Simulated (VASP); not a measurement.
# Ga3AsP2 (Imm2) in VASP: notebook, part 2 of 2

VASP 6.6.1.

## (3) Single point, r2SCAN (volume changed by -3%)

File POSCAR:

```
Ga3AsP2
1.0
   -1.9322985839      5.7970723491      2.7328812646
    1.9322985839     -5.7970723491      2.7328812646
    1.9322985839      5.7970723491     -2.7328812646
P Ga As
2 3 1
Direct
    0.3329121562      0.0003232283      0.3325889280
    0.6677343003      0.0003232283      0.6674110720
    0.5733769432      0.7443968034      0.8289801399
    0.9154166635      0.7443968034      0.1710198601
    0.2613419862      0.7613419862      0.5000000000
   -0.0007820495     -0.0007820495      0.0000000000
```

File INCAR.step1:

```
SYSTEM = Ga3AsP2
PREC = Accurate
ENCUT = 520
ISMEAR = 0
SIGMA = 0.01
LREAL = .False.
LASPH = .True.
NELM = 80
NBANDS = 36
GGA = PE
ALGO = Normal
EDIFF = 1E-4
LWAVE = .True.
LCHARG = .False.
```

File INCAR.step2:

```
SYSTEM = Ga3AsP2
PREC = Accurate
ENCUT = 520
EDIFF = 1E-6
ISMEAR = 0
SIGMA = 0.01
LREAL = .False.
LASPH = .True.
NELM = 80
ALGO = Normal
ISIF = 2
LWAVE = .False.
LCHARG = .False.
METAGGA = R2SCAN
LMIXTAU = .True.
NBANDS = 36
ISTART = 1
```

File KPOINTS:

```
Automatic mesh
0
Gamma
  6 6 6
  0 0 0
```

Potentials or basis: VASP PAW PBE potentials, release 64 (P, Ga_d, As).

On the command line:

```bash
$ cat potpaw_PBE.64/P/POTCAR potpaw_PBE.64/Ga_d/POTCAR potpaw_PBE.64/As/POTCAR > POTCAR
$ cp INCAR.step1 INCAR
$ mpirun -np 1 vasp_std > vasp.out
$ cp INCAR.step2 INCAR
$ mpirun -np 1 vasp_std > vasp.out
```

OUTCAR:

```text
SYSTEM = Ga3AsP2
   PREC = Accurate
   ENCUT = 520
   EDIFF = 1E-6
   ISMEAR = 0
   LREAL = .False.
   LASPH = .True.
   NELM = 80
   ISIF = 2
   METAGGA = R2SCAN
   ISTART = 1

 ion  position               nearest neighbor table
   1  0.333  0.000  0.333-   4 2.34   5 2.34   3 2.35   3 2.35
   2  0.668  0.000  0.667-   3 2.34   5 2.34   4 2.35   4 2.35
   3  0.573  0.744  0.829-   2 2.34   1 2.35   1 2.35   6 2.42
   4  0.915  0.744  0.171-   1 2.34   2 2.35   2 2.35   6 2.42
   5  0.261  0.761  0.500-   2 2.34   1 2.34   6 2.41   6 2.41
   6  0.999  0.999  0.000-   5 2.41   5 2.41   4 2.42   3 2.42

  LATTYP: Found a body centered orthorhombic cell.
 ALAT       =     3.8645971678
 B/A-ratio  =     1.4143162384
 C/A-ratio  =     3.0000913924

  Lattice vectors:

 A1 = (  -1.9322985839,   5.7970723491,  -2.7328812646)
 A2 = (   1.9322985839,   5.7970723491,   2.7328812646)
 A3 = (   1.9322985839,  -5.7970723491,  -2.7328812646)

Analysis of symmetry for initial positions (statically):
=====================================================================
 Subroutine PRICEL returns:
 Original cell was already a primitive cell.

 Routine SETGRP: Setting up the symmetry group for a
 body centered orthorhombic supercell.

 Subroutine GETGRP returns: Found  4 space group operations
 (whereof  4 operations were pure point group operations)
 out of a pool of  8 trial point group operations.

The static configuration has the point symmetry C_2v.

Analysis of symmetry for dynamics (positions and initial velocities):
=====================================================================
 Subroutine PRICEL returns:
 Original cell was already a primitive cell.

 Routine SETGRP: Setting up the symmetry group for a
 body centered orthorhombic supercell.

 Subroutine GETGRP returns: Found  4 space group operations
 (whereof  4 operations were pure point group operations)
 out of a pool of  8 trial point group operations.

The dynamic configuration has the point symmetry C_2v.

 Subroutine INISYM returns: Found  4 space group operations
 (whereof  4 operations are pure point group operations),
 and found     1 'primitive' translations

----------------------------------------------------------------------------------------

                                     Primitive cell

  volume of cell :     122.4514

  direct lattice vectors                    reciprocal lattice vectors
    -1.932298584  5.797072349  2.732881265     0.000000000  0.086250433  0.182957089
     1.932298584 -5.797072349  2.732881265     0.258759182  0.000000000  0.182957089
     1.932298584  5.797072349 -2.732881265     0.258759182  0.086250433  0.000000000

  length of vectors
     6.693912581  6.693912581  6.693912581     0.202268222  0.316906312  0.272755295

  position of ions in fractional coordinates (direct lattice)
     0.332912156  0.000323228  0.332588928
     0.667734300  0.000323228  0.667411072
     0.573376943  0.744396803  0.828980140
     0.915416663  0.744396803  0.171019860
     0.261341986  0.761341986  0.500000000
     0.999217950  0.999217950  0.000000000

  ion indices of the primitive-cell ions
   primitive index   ion index
                 1           1
                 2           2
                 3           3
                 4           4
                 5           5
[... 25 lines left out ...]

 Found     46 irreducible k-points:

 Following reciprocal coordinates:
            Coordinates               Weight
  0.000000  0.000000  0.000000      1.000000
  0.166667  0.000000  0.000000      4.000000
  0.333333  0.000000 -0.000000      4.000000
  0.500000 -0.000000  0.000000      2.000000
 -0.000000  0.166667  0.000000      4.000000
  0.166667  0.166667  0.000000      8.000000
[... 16 lines left out ...]
 -0.166667  0.166667  0.166667      2.000000
  0.166667  0.333333  0.166667      4.000000
 [... further k-points ...]
   k-points           NKPTS =     46   k-points in BZ     NKDIM =     46   number of bands    NBANDS=     36
   number of dos      NEDOS =    301   number of ions     NIONS =      6
   total plane-waves  NPLWV = 125000
   dimension x,y,z NGX =    50 NGY =   50 NGZ =   50
   dimension x,y,z NGXF=   100 NGYF=  100 NGZF=  100
   ions per type =               2   3   1
   NGX,Y,Z   is equivalent  to a cutoff of  12.42, 12.42, 12.42 a.u.
   NGXF,Y,Z  is equivalent  to a cutoff of  24.84, 24.84, 24.84 a.u.
 SYSTEM =  Ga3AsP2
   PREC   = accura    normal or accurate (medium, high low for compatibility)
   ISTART =      1    job   : 0-new  1-cont  2-samecut
   ICHARG =      0    charge: 1-file 2-atom 10-const
   ISPIN  =      1    spin polarized calculation?
   LNONCOLLINEAR =      F non collinear calculations
   LSORBIT =      F    spin-orbit coupling
   LASPH  =      T    aspherical Exc in radial PAW
   ENCUT  =  520.0 eV  38.22 Ry    6.18 a.u.  12.45 12.45 12.45*2*pi/ulx,y,z
   NELM   =     80;   NELMIN=  2; NELMDL=  0     # of ELM steps
   EDIFF  = 0.1E-05   stopping-criterion for ELM
   LREAL  =      F    real-space projection
   EDIFFG = 0.1E-04   stopping-criterion for IOM
   NSW    =      0    number of steps for IOM
   IBRION =     -1    ionic relax: 0-MD 1-quasi-New 2-CG
   NFREE  =      0    steps in history (QN), initial steepest desc. (CG)
   ISIF   =      2    stress and relaxation
   ISYM   =      2    0-nonsym 1-usesym 2-fastsym
   POTIM  = 0.5000    time-step for ionic-motion
   TEBEG  =    0.0;   TEEND  =   0.0 temperature during run
   PSTRESS=    0.0 pullay stress
   NELECT =      54.0000    total number of electrons
   NUPDOWN=      -1.0000    fix difference up-down
   EMIN   =  10.00;   EMAX   =-10.00  energy-range for DOS
   EFERMI =   0.00;   METHOD = LEGACY
   ISMEAR =     0;   SIGMA  =   0.01  broadening in eV -4-tet -1-fermi 0-gaus
   EFERMI_NEDOS =   21; number of points for ismear=-14 and -15
   IALGO  =     38    algorithm
   IMIX   =      4    mixing-type and parameters
     AMIX     =   0.40;   BMIX     =  1.00
     AMIX_MAG =   1.60;   BMIX_MAG =  1.00
  volume/ion in A,a.u.               =      20.41       137.72
  Fermi-wavevector in a.u.,A,eV,Ry     =   1.246096  2.354780 21.126519  1.552755
  Thomas-Fermi vector in A             =   2.380289
   LORBIT       =      0    0 simple, 1 ext, 2 COOP (PROOUT), +10 PAW based schemes
   METAGGA = R2SCAN    functional components
   LHFCALC =     F    Hartree Fock is set to
   AEXX    =    0.0000 exact exchange contribution
   IVDW    =     0    specifies the selected vdW correction
   LEPSILON=     F    determine dielectric tensor
   LRPA    =     F    only Hartree local field effects (RPA)
 non-spin polarized calculation
 Gauss-broadening in eV      SIGMA  =   0.01
  energy-cutoff  :      520.00
  volume of cell :      122.45
 maximum number of plane-waves:      3317
 NGX is ok and might be reduce to    50
   NGX = 25   NGY = 25   NGZ = 25

 number of electron      53.9999999 magnetization

 Free energy of the ion-electron system (eV)
  ---------------------------------------------------
  ext. energy  EPLUGINS =         0.00000000
  ---------------------------------------------------
  free energy    TOTEN  =       -69.91945276 eV

  energy without entropy =      -69.91945276  energy(sigma->0) =      -69.91945276

 E-fermi :   4.5746     XC(G=0): -10.5914

 val. band max:        4.5253628248   @ k =   0.0000   0.0000   0.0000
 cond. band min:       6.2588766461   @ k =   0.5000   0.5000   0.0000
 fundamental gap:      1.7335138212
 Fermi energy:         4.5745708213

 k-point     1 :       0.0000    0.0000    0.0000
  band No.  band energies     occupation
      1     -10.7732      2.00000
      2     -10.7638      2.00000
      3     -10.6574      2.00000
      4     -10.6556      2.00000
      5     -10.6513      2.00000
      6     -10.6095      2.00000
[... 925 lines left out ...]
     35      10.7115      0.00000
     36      11.1906      0.00000

 [... further k-points ...]
[... 5 lines left out ...]
  --------------------------------------------------------------------------------------
  -------------------------------------------------------------------------------------
  Total        2.1278996      2.0468715      2.0434972      0.0000000      0.0000000      0.0000000
  in kB       27.8418452     26.7816580     26.7375079      0.0000000      0.0000000      0.0000000
  external PRESSURE =      27.1203370 kB  Pullay stress =       0.0000000 kB

 VOLUME and BASIS-vectors are now :
 -----------------------------------------------------------------------------
  energy-cutoff  :      520.00
  volume of cell :      122.45
      direct lattice vectors                 reciprocal lattice vectors
    -1.932298584  5.797072349  2.732881265     0.000000000  0.086250433  0.182957089
     1.932298584 -5.797072349  2.732881265     0.258759182  0.000000000  0.182957089
     1.932298584  5.797072349 -2.732881265     0.258759182  0.086250433  0.000000000

 POSITION                                       TOTAL-FORCE (eV/Angst)
 -----------------------------------------------------------------------------------
      0.00000      3.85608      0.00177         0.000000      0.000555      0.006426
      0.00000      7.73806      0.00177         0.000000     -0.000555      0.006426
      1.93230      3.81424      1.33581        -0.000000     -0.007643     -0.007932
      0.00000      1.98283      4.06870         0.000000      0.007643     -0.007932
      1.93230     -0.00000      1.42843        -0.000000      0.000000      0.017561
      0.00000      0.00000      5.46149         0.000000      0.000000     -0.014548
 -----------------------------------------------------------------------------------
    total drift:                               -0.000041     -0.000173      0.004935

  FREE ENERGIE OF THE ION-ELECTRON SYSTEM (eV)
  ---------------------------------------------------
  free  energy   TOTEN  =       -69.9194527559 eV

  energy  without entropy=      -69.9194527559  energy(sigma->0) =      -69.91945276
```

Run time: 23 min. Hardware: 1 thread of Intel Xeon 6975P-C, shared host; peak memory 0.51 GiB.

Results:

* Free energy: -69.9195 eV
* Pressure: 2.7 GPa
* Largest force: 0.018 eV/Å
* Band gap on the k mesh: 1.73 eV, indirect (least direct gap 2.08 eV)

Forces on the atoms (eV/Å):
```
P    0.000  0.001  0.006
P    0.000 -0.001  0.006
Ga   0.000 -0.008 -0.008
Ga   0.000  0.008 -0.008
Ga   0.000  0.000  0.018
As   0.000  0.000 -0.015
```

Levels at points of the mesh, in eV from the valence-band top:
| k point | band 24 | band 25 | band 26 | band 27 | band 28 | band 29 | band 30 | band 31 |
| --- | --- | --- | --- | --- | --- | --- | --- | --- |
| (0.00, 0.00, 0.00) | -1.99 | -0.06 | -0.05 | 0.00 | 2.08 | 2.47 | 2.87 | 4.08 |
| (0.50, 0.00, 0.00) | -1.87 | -1.73 | -1.26 | -1.07 | 1.84 | 2.87 | 3.12 | 4.45 |
| (0.00, 0.50, 0.00) | -2.77 | -2.64 | -1.26 | -1.26 | 1.85 | 4.16 | 4.23 | 4.71 |
| (0.50, 0.50, 0.00) | -2.95 | -2.92 | -2.35 | -2.12 | 1.73 | 1.98 | 3.87 | 3.88 |
| (0.50, 0.50, 0.50) | -2.31 | -2.24 | -0.83 | -0.35 | 1.74 | 1.95 | 3.38 | 3.63 |

Caveat: the PAW data sets were made with another functional, which shifts forces and pressure a little. A k mesh can miss the band edges.
